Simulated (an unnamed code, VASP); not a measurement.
# One calculation of PtS2, two programs

File INCAR:

```
ALGO = Normal
EDIFF = 1E-7
EDIFFG = -0.04
ENCUT = 570
GGA = PE
GGA_COMPAT = False
IBRION = 2
ISIF = 3
ISMEAR = 0
LASPH = True
LCHARG = False
LREAL = False
LWAVE = False
NELM = 120
NELMIN = 4
NSW = 90
PREC = Accurate
SIGMA = 0.1
```

KPOINTS

```
k-points
0
Gamma
  4 4 2
```

The input POSCAR:

```
PtS2
1.0
    4.2935069400      0.0000000000      0.0000000000
    0.0000000000      4.2935069400      0.0000000000
    0.0000000000      0.0000000000      8.4010566100
Pt S
2 4
Direct
    0.0000000000      0.0000000000      0.0000000000
    0.5000000000      0.5000000000      0.5000000000
    0.6914268400      0.3085731600      0.0000000000
    0.3085731600      0.6914268400      0.0000000000
    0.1914268400      0.1914268400      0.5000000000
    0.8085731600      0.8085731600      0.5000000000
```

Input for the unnamed code:

```yaml
crystal:
  lattice:
    - [4.29350694, 0.0, 0.0]
    - [0.0, 4.29350694, 0.0]
    - [0.0, 0.0, 8.40105661]
  atoms:
    - { symbol: Pt, position: [0.0, 0.0, 0.0] }
    - { symbol: Pt, position: [0.5, 0.5, 0.5] }
    - { symbol: S, position: [0.69142684, 0.30857316, 0.0] }
    - { symbol: S, position: [0.30857316, 0.69142684, 0.0] }
    - { symbol: S, position: [0.19142684, 0.19142684, 0.5] }
    - { symbol: S, position: [0.80857316, 0.80857316, 0.5] }
basis:
  ecutwfc: 420
kpoints:
  mp_grid: { grid: [4, 4, 2] }
hamiltonian:
  xc: pbe
scf:
  occupations: { method: gaussian, width: 0.1 }
  lower_state_search: "off"
output:
  forces: true
  stress: true
  eigenvalues: true
relax:
  adjacent_minimum: "off"
  f_tol: 0.04
  max_steps: 70
  cell: { stress_tol: 0.4 }
```

Alike in both runs: task relaxation of cell and atoms; functional PBE; k mesh 4 × 4 × 2; occupations gaussian, width 0.1 eV; no spin polarisation.

|  | VASP | unnamed code |
| --- | --- | --- |
| version | VASP 6.6.1 | unnamed code |
| potentials or method | VASP PAW PBE potentials, release 64 (Pt_sv_GW, S) | scalar-relativistic, plane waves, PAW |
| plane-wave cutoff (eV) | 570 | 420 |
| valence electrons in the cell | 60 | 60 |

The unnamed code gave:

* gap on the k mesh at the Fermi level, each at its own relaxed structure (eV): none
* relaxed volume (Å³/atom): 19.12
* relaxed length of the cell vector where the two differ most in proportion (Å): 5.510

Task: Which values does VASP return?

Result: gap on the k mesh at the Fermi level, each at its own relaxed structure (eV): none; relaxed volume (Å³/atom): 19.01; relaxed length of the cell vector where the two differ most in proportion (Å): 5.484.

A gap of «none» marks a metal or a gap that the smearing closes.

The k mesh is coarse, so the values compare programs but aren't converged. Neither program's run includes spin-orbit coupling. Noted on VASP's run: the volume moved by over 15 %.

How long it took:

|  | unnamed code | VASP |
| --- | --- | --- |
| wall time | 99 s | not given |
| run on | 1 thread | 1 core |
| processor | Arm Neoverse V2 | Intel Xeon 6975P-C (Granite Rapids) |
| launch command | `dft run input.yaml --threads 1 --pin off --max-ram 2560MiB --backend cpu --events-out ev --progress --plain --runs-dir out` | `mpirun -np 1 vasp_std > vasp.out` |

Each run was timed once on a shared host, so it is rough. The unnamed code's time covers its whole relaxation, of 25 steps. The unnamed code was a development build. These times show the scale of the cost.
